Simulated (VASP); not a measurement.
# ZrB2 (P6/mmm) in VASP: a series of runs

Runs on ZrB2. Level: r2SCAN. Tasks: single point.

Program: VASP 6.6.1. These are calculated values, not measurements. Logs are shortened: lines on timing, memory, paths and dates and some standing lists are left out, and cuts for length are marked.

## Step 1: The cell of the first run

Symmetry: P6/mmm, No. 191, hexagonal system. Conventional cell: a = 3.168 Å, b = 3.168 Å, c = 3.552 Å, α = 90.00°, β = 90.00°, γ = 120.00°. Zr (site symmetry 6/mmm) has 12 B at 2.55 Å and 6 Zr at 3.17 Å within 3.4 Å. B (site symmetry -6m2) has 3 B at 1.83 Å within 2.4 Å.

## Step 2: Single point, r2SCAN

File POSCAR:

```
ZrB2
1.0
    3.1675246600      0.0000000000      0.0000000000
   -1.5837623300      2.7431568200      0.0000000000
    0.0000000000      0.0000000000      3.5523880600
Zr B
1 2
Direct
    0.0000000000      0.0000000000      0.0000000000
    0.3333333300      0.6666666700      0.5000000000
    0.6666666700      0.3333333300      0.5000000000
```

File INCAR.step1:

```
SYSTEM = ZrB2
ALGO = Normal
EDIFF = 1E-4
ENCUT = 520
GGA = PE
ISMEAR = 0
LASPH = .TRUE.
LCHARG = .FALSE.
LREAL = .FALSE.
LWAVE = .TRUE.
NBANDS = 16
NELM = 60
PREC = Accurate
SIGMA = 0.1
```

File INCAR.step2:

```
SYSTEM = ZrB2
ALGO = Normal
EDIFF = 1E-7
ENCUT = 520
ISIF = 2
ISMEAR = 0
ISTART = 1
LASPH = .TRUE.
LCHARG = .FALSE.
LMIXTAU = .TRUE.
LREAL = .FALSE.
LWAVE = .FALSE.
METAGGA = R2SCAN
NBANDS = 16
NELM = 60
PREC = Accurate
SIGMA = 0.1
```

File KPOINTS:

```
k-points
0
G
  6 6 6
  0 0 0
```

Potentials or basis: VASP PAW PBE potentials, release 64 (Zr_sv, B).

On the command line:

```sh
> cat potpaw_PBE.64/Zr_sv/POTCAR potpaw_PBE.64/B/POTCAR > POTCAR
> cp INCAR.step1 INCAR
> mpirun -np 1 vasp_std > vasp.out
> cp INCAR.step2 INCAR
> mpirun -np 1 vasp_std > vasp.out
```

OUTCAR:

```text
SYSTEM = ZrB2
   EDIFF = 1E-7
   ENCUT = 520
   ISIF = 2
   ISMEAR = 0
   ISTART = 1
   LASPH = .TRUE.
   LREAL = .FALSE.
   METAGGA = R2SCAN
   NELM = 60
   PREC = Accurate

 ion  position               nearest neighbor table
   1  0.000  0.000  0.000-   2 2.55   3 2.55   2 2.55   3 2.55   2 2.55   2 2.55   3 2.55   3 2.55
                             3 2.55   3 2.55   2 2.55   2 2.55
   2  0.333  0.667  0.500-   3 1.83   3 1.83   3 1.83   1 2.55   1 2.55   1 2.55   1 2.55   1 2.55
                             1 2.55
   3  0.667  0.333  0.500-   2 1.83   2 1.83   2 1.83   1 2.55   1 2.55   1 2.55   1 2.55   1 2.55
                             1 2.55

  LATTYP: Found a hexagonal cell.
 ALAT       =     3.1675246600
 C/A-ratio  =     1.1215028899

  Lattice vectors:

 A1 = (   3.1675246600,   0.0000000000,   0.0000000000)
 A2 = (  -1.5837623300,   2.7431568200,   0.0000000000)
 A3 = (   0.0000000000,   0.0000000000,   3.5523880600)

Analysis of symmetry for initial positions (statically):
=====================================================================
 Subroutine PRICEL returns:
 Original cell was already a primitive cell.

 Routine SETGRP: Setting up the symmetry group for a
 hexagonal supercell.

 Subroutine GETGRP returns: Found 24 space group operations
 (whereof 24 operations were pure point group operations)
 out of a pool of 24 trial point group operations.

The static configuration has the point symmetry D_6h.

Analysis of symmetry for dynamics (positions and initial velocities):
=====================================================================
 Subroutine PRICEL returns:
 Original cell was already a primitive cell.

 Routine SETGRP: Setting up the symmetry group for a
 hexagonal supercell.

 Subroutine GETGRP returns: Found 24 space group operations
 (whereof 24 operations were pure point group operations)
 out of a pool of 24 trial point group operations.

The dynamic configuration has the point symmetry D_6h.

 Subroutine INISYM returns: Found 24 space group operations
 (whereof 24 operations are pure point group operations),
 and found     1 'primitive' translations

----------------------------------------------------------------------------------------

                                     Primitive cell

  volume of cell :      30.8668

  direct lattice vectors                    reciprocal lattice vectors
     3.167524660  0.000000000  0.000000000     0.315703935  0.182271752  0.000000000
    -1.583762330  2.743156820  0.000000000     0.000000000  0.364543504  0.000000000
     0.000000000  0.000000000  3.552388060     0.000000000  0.000000000  0.281500777

  length of vectors
     3.167524660  3.167524658  3.552388060     0.364543504  0.364543504  0.281500777

  position of ions in fractional coordinates (direct lattice)
     0.000000000  0.000000000  0.000000000
     0.333333330  0.666666670  0.500000000
     0.666666670  0.333333330  0.500000000

  ion indices of the primitive-cell ions
   primitive index   ion index
                 1           1
                 2           2
                 3           3

----------------------------------------------------------------------------------------

 KPOINTS: k-points

Automatic generation of k-mesh.
 Grid dimensions read from file:
 generate k-points for:    6    6    6

 Generating k-lattice:

  Cartesian coordinates                     Fractional coordinates (reciprocal lattice)
     0.052617323  0.030378625  0.000000000     0.166666667 -0.000000000  0.000000000
     0.000000000  0.060757251  0.000000000     0.000000000  0.166666667  0.000000000
     0.000000000  0.000000000  0.046916796     0.000000000  0.000000000  0.166666667

  Length of vectors
     0.060757251  0.060757251  0.046916796

  Shift w.r.t. Gamma in fractional coordinates (k-lattice)
     0.000000000  0.000000000  0.000000000

 Subroutine IBZKPT returns following result:
 ===========================================

 Found     28 irreducible k-points:

 Following reciprocal coordinates:
            Coordinates               Weight
  0.000000  0.000000  0.000000      1.000000
  0.166667  0.000000  0.000000      6.000000
  0.333333 -0.000000  0.000000      6.000000
  0.500000  0.000000  0.000000      3.000000
  0.166667  0.166667  0.000000      6.000000
  0.333333  0.166667  0.000000     12.000000
[... 16 lines left out ...]
  0.166667  0.000000  0.500000      6.000000
  0.333333 -0.000000  0.500000      6.000000
 [... further k-points ...]
   k-points           NKPTS =     28   k-points in BZ     NKDIM =     28   number of bands    NBANDS=     16
   number of dos      NEDOS =    301   number of ions     NIONS =      3
   total plane-waves  NPLWV =  16128
   dimension x,y,z NGX =    24 NGY =   24 NGZ =   28
   dimension x,y,z NGXF=    48 NGYF=   48 NGZF=   56
   ions per type =               1   2
   NGX,Y,Z   is equivalent  to a cutoff of  12.60, 12.60, 13.10 a.u.
   NGXF,Y,Z  is equivalent  to a cutoff of  25.19, 25.19, 26.21 a.u.
 SYSTEM =  ZrB2
   PREC   = accura    normal or accurate (medium, high low for compatibility)
   ISTART =      1    job   : 0-new  1-cont  2-samecut
   ICHARG =      0    charge: 1-file 2-atom 10-const
   ISPIN  =      1    spin polarized calculation?
   LNONCOLLINEAR =      F non collinear calculations
   LSORBIT =      F    spin-orbit coupling
   LASPH  =      T    aspherical Exc in radial PAW
   ENCUT  =  520.0 eV  38.22 Ry    6.18 a.u.   5.89  5.89  6.61*2*pi/ulx,y,z
   NELM   =     60;   NELMIN=  2; NELMDL=  0     # of ELM steps
   EDIFF  = 0.1E-06   stopping-criterion for ELM
   LREAL  =      F    real-space projection
   EDIFFG = 0.1E-05   stopping-criterion for IOM
   NSW    =      0    number of steps for IOM
   IBRION =     -1    ionic relax: 0-MD 1-quasi-New 2-CG
   NFREE  =      0    steps in history (QN), initial steepest desc. (CG)
   ISIF   =      2    stress and relaxation
   ISYM   =      2    0-nonsym 1-usesym 2-fastsym
   POTIM  = 0.5000    time-step for ionic-motion
   TEBEG  =    0.0;   TEEND  =   0.0 temperature during run
   PSTRESS=    0.0 pullay stress
   NELECT =      18.0000    total number of electrons
   NUPDOWN=      -1.0000    fix difference up-down
   EMIN   =  10.00;   EMAX   =-10.00  energy-range for DOS
   EFERMI =   0.00;   METHOD = LEGACY
   ISMEAR =     0;   SIGMA  =   0.10  broadening in eV -4-tet -1-fermi 0-gaus
   EFERMI_NEDOS =   21; number of points for ismear=-14 and -15
   IALGO  =     38    algorithm
   IMIX   =      4    mixing-type and parameters
     AMIX     =   0.40;   BMIX     =  1.00
     AMIX_MAG =   1.60;   BMIX_MAG =  1.00
  volume/ion in A,a.u.               =      10.29        69.43
  Fermi-wavevector in a.u.,A,eV,Ry     =   1.367735  2.584645 25.452408  1.870699
  Thomas-Fermi vector in A             =   2.493761
   LORBIT       =      0    0 simple, 1 ext, 2 COOP (PROOUT), +10 PAW based schemes
   METAGGA = R2SCAN    functional components
   LHFCALC =     F    Hartree Fock is set to
   AEXX    =    0.0000 exact exchange contribution
   IVDW    =     0    specifies the selected vdW correction
   LEPSILON=     F    determine dielectric tensor
   LRPA    =     F    only Hartree local field effects (RPA)
 non-spin polarized calculation
 Gauss-broadening in eV      SIGMA  =   0.10
  energy-cutoff  :      520.00
  volume of cell :       30.87
 maximum number of plane-waves:       852
 NGX is ok and might be reduce to    24

 number of electron      18.0000000 magnetization

 Free energy of the ion-electron system (eV)
  ---------------------------------------------------
  ext. energy  EPLUGINS =         0.00000000
  ---------------------------------------------------
  free energy    TOTEN  =       -40.58274601 eV

  energy without entropy =      -40.57810662  energy(sigma->0) =      -40.58042632

 E-fermi :  10.2030     XC(G=0): -13.3528

 val. band max:       10.0926055323   @ k =   0.1667   0.1667   0.1667
 cond. band min:      10.2648067460   @ k =   0.3333   0.1667   0.0000
 fundamental gap:      0.1722012137
 Fermi energy:        10.2030278822

 k-point     1 :       0.0000    0.0000    0.0000
  band No.  band energies     occupation
      1     -39.8234      2.00000
      2     -17.3360      2.00000
      3     -16.7305      2.00000
      4     -16.7305      2.00000
      5      -3.0320      2.00000
      6       7.8673      2.00000
[... 8 lines left out ...]
     15      15.9634      0.00000
     16      15.9634      0.00000

 k-point     2 :       0.1667    0.0000    0.0000
  band No.  band energies     occupation
      1     -39.7924      2.00000
      2     -17.2901      2.00000
      3     -16.9926      2.00000
      4     -16.7870      2.00000
      5      -2.4595      2.00000
      6       6.3440      2.00000
[... 8 lines left out ...]
     15      17.7839      0.00000
     16      17.8314      0.00000

 k-point     3 :       0.3333   -0.0000    0.0000
  band No.  band energies     occupation
      1     -39.7296      2.00000
      2     -17.4854      2.00000
      3     -17.1968      2.00000
      4     -16.8978      2.00000
      5      -0.9398      2.00000
      6       3.7405      2.00000
[... 8 lines left out ...]
     15      19.2469      0.00000
     16      20.9439      0.00000

 k-point     4 :       0.5000    0.0000    0.0000
  band No.  band energies     occupation
      1     -39.6979      2.00000
      2     -17.7185      2.00000
      3     -17.1494      2.00000
      4     -16.9522      2.00000
      5       1.0649      2.00000
      6       1.3624      2.00000
[... 8 lines left out ...]
     15      18.6537      0.00000
     16      21.0089      0.00000

 k-point     5 :       0.1667    0.1667    0.0000
  band No.  band energies     occupation
      1     -39.7454      2.00000
      2     -17.3177      2.00000
      3     -17.2203      2.00000
      4     -16.9224      2.00000
      5      -1.4115      2.00000
      6       4.7998      2.00000
[... 8 lines left out ...]
     15      18.1362      0.00000
     16      19.3691      0.00000

 k-point     6 :       0.3333    0.1667    0.0000
  band No.  band energies     occupation
      1     -39.6979      2.00000
      2     -17.5955      2.00000
      3     -17.1497      2.00000
      4     -17.0899      2.00000
      5       0.4278      2.00000
      6       2.7026      2.00000
[... 8 lines left out ...]
     15      19.8620      0.00000
     16      20.5189      0.00000
[... 267 lines left out ...]
 k-point    21 :       0.3333    0.3333    0.3333
  band No.  band energies     occupation
      1     -39.6692      2.00000
      2     -17.3785      2.00000
      3     -17.3785      2.00000
      4     -17.3354      2.00000
      5       1.4409      2.00000
      6       1.4409      2.00000
[... 8 lines left out ...]
     15      18.6573      0.00000
     16      21.3481      0.00000

 k-point    22 :       0.0000    0.0000    0.5000
  band No.  band energies     occupation
      1     -39.8042      2.00000
      2     -17.7022      2.00000
      3     -16.7048      2.00000
      4     -16.7048      2.00000
      5      -1.0000      2.00000
      6       3.1900      2.00000
[... 8 lines left out ...]
     15      18.0666      0.00000
     16      21.9397      0.00000

 k-point    23 :       0.1667    0.0000    0.5000
  band No.  band energies     occupation
      1     -39.7736      2.00000
      2     -17.6373      2.00000
      3     -16.9539      2.00000
      4     -16.7580      2.00000
      5      -0.8609      2.00000
      6       3.9959      2.00000
[... 8 lines left out ...]
     15      19.1338      0.00000
     16      21.1567      0.00000

 k-point    24 :       0.3333   -0.0000    0.5000
  band No.  band energies     occupation
      1     -39.7117      2.00000
      2     -17.5046      2.00000
      3     -17.4257      2.00000
      4     -16.8624      2.00000
      5      -0.4352      2.00000
      6       4.2642      2.00000
[... 8 lines left out ...]
     15      19.4696      0.00000
     16      22.9169      0.00000

 [... further k-points ...]

------------------------ aborting loop because EDIFF is reached ----------------------------------------

  FORCE on cell =-STRESS in cart. coord.  units (eV):
  Direction    XX          YY          ZZ          XY          YZ          ZX
  --------------------------------------------------------------------------------------
  -------------------------------------------------------------------------------------
  Total        0.1505479      0.1505479     -0.1648636      0.0000000     -0.0000000     -0.0000000
  in kB        7.8143756      7.8143756     -8.5574480      0.0000000     -0.0000000     -0.0000000
  external PRESSURE =       2.3571010 kB  Pullay stress =       0.0000000 kB

 VOLUME and BASIS-vectors are now :
 -----------------------------------------------------------------------------
  energy-cutoff  :      520.00
  volume of cell :       30.87
      direct lattice vectors                 reciprocal lattice vectors
     3.167524660  0.000000000  0.000000000     0.315703935  0.182271752  0.000000000
    -1.583762330  2.743156820  0.000000000     0.000000000  0.364543504  0.000000000
     0.000000000  0.000000000  3.552388060     0.000000000  0.000000000  0.281500777

 POSITION                                       TOTAL-FORCE (eV/Angst)
 -----------------------------------------------------------------------------------
      0.00000      0.00000      0.00000         0.000000      0.000000     -0.000000
     -0.00000      1.82877      1.77619        -0.000000      0.000000     -0.000000
      1.58376      0.91439      1.77619         0.000000      0.000000      0.000000
 -----------------------------------------------------------------------------------
    total drift:                                0.000000     -0.000000     -0.000000

  FREE ENERGIE OF THE ION-ELECTRON SYSTEM (eV)
  ---------------------------------------------------
  free  energy   TOTEN  =       -40.5827460088 eV

  energy  without entropy=      -40.5781066215  energy(sigma->0) =      -40.58042632
```

Wall time 28 s (1 thread of Intel Xeon 6975P-C (Granite Rapids), shared host); peak memory 0.15 GiB.

Results:

| Item | Value |
| --- | --- |
| Free energy | -40.5827 eV |
| Pressure | 0.2 GPa |
| Band gap on the k mesh | zero (bands 9 and 10 overlap by 1.20 eV) |

Levels at points of the mesh, in eV from the Fermi level:
| k point | band 6 | band 7 | band 8 | band 9 | band 10 | band 11 | band 12 | band 13 |
| --- | --- | --- | --- | --- | --- | --- | --- | --- |
| (0.00, 0.00, 0.00) | -2.34 | -2.34 | -2.29 | -2.27 | 4.00 | 4.00 | 4.77 | 4.77 |
| (0.50, 0.00, 0.00) | -8.84 | -3.77 | -2.89 | -2.38 | 2.66 | 2.83 | 5.57 | 5.62 |
| (0.00, 0.00, 0.50) | -7.01 | -0.63 | -0.63 | 0.81 | 0.81 | 1.26 | 1.26 | 2.27 |
| (0.50, 0.00, 0.50) | -7.18 | -4.46 | -3.97 | -1.87 | 4.28 | 4.61 | 5.94 | 6.79 |

Caveat: the k points lie up to 0.38 Å⁻¹ apart, too coarse for converged energies and pressures of a metal; the PAW data sets were made with another functional, which shifts forces and pressure a little.

## Step 3: Single point, r2SCAN

File POSCAR:

```
ZrB2
1.0
    3.1674729229      0.0000000000      0.0000000000
   -1.5837364615      2.7431120171      0.0000000000
    0.0000000000      0.0000000000      3.5514025452
Zr B
1 2
Direct
    0.0000000000      0.0000000000      0.0000000000
    0.3333333333      0.6666666667      0.5000000000
    0.6666666667      0.3333333333      0.5000000000
```

File INCAR.step1:

```
ALGO = Normal
EDIFF = 1E-4
ENCUT = 520
GGA = PE
ISMEAR = 0
LASPH = True
LCHARG = False
LREAL = False
LWAVE = True
NBANDS = 16
NELM = 60
PREC = Accurate
SIGMA = 0.1
```

File INCAR.step2:

```
ALGO = Normal
EDIFF = 1E-6
ENCUT = 520
ISIF = 2
ISMEAR = 0
ISTART = 1
LASPH = True
LCHARG = False
LMIXTAU = True
LREAL = False
LWAVE = False
METAGGA = R2SCAN
NBANDS = 16
NELM = 60
PREC = Accurate
SIGMA = 0.1
```

File KPOINTS:

```
k-points
0
Gamma
  21 21 16
```

Potentials or basis: VASP PAW PBE potentials, release 64 (Zr_sv, B).

On the command line:

```sh
> cat potpaw_PBE.64/Zr_sv/POTCAR potpaw_PBE.64/B/POTCAR > POTCAR
> cp INCAR.step1 INCAR
> mpirun -np 1 vasp_std > vasp.out
> cp INCAR.step2 INCAR
> mpirun -np 1 vasp_std > vasp.out
```

Wall time 4.4 min (1 thread of Intel Xeon 6975P-C (Granite Rapids), shared host); peak memory 0.32 GiB.

The run converged. Its results:

- Free energy: -40.6375 eV
- Pressure: 0.1 GPa
- Band gap on the k mesh: zero (bands 9 and 10 overlap by 1.10 eV)

Levels at points of the mesh, in eV from the Fermi level:
```tsv
k point	band 5	band 6	band 7	band 8	band 9	band 10	band 11	band 12	band 13	band 14
(0.00, 0.00, 0.00)	-13.70	-2.81	-2.81	-2.75	-2.73	3.53	3.53	4.30	4.30	4.92
(0.00, 0.00, 0.50)	-11.66	-7.48	-1.10	-1.10	0.34	0.34	0.78	0.78	1.81	5.25
```

Caveat: the PAW data sets were made with another functional, which shifts forces and pressure a little.

(Part 1 of 2 ends here.)

The gap in the log of VASP goes by the Fermi energy; the results here count the filled bands.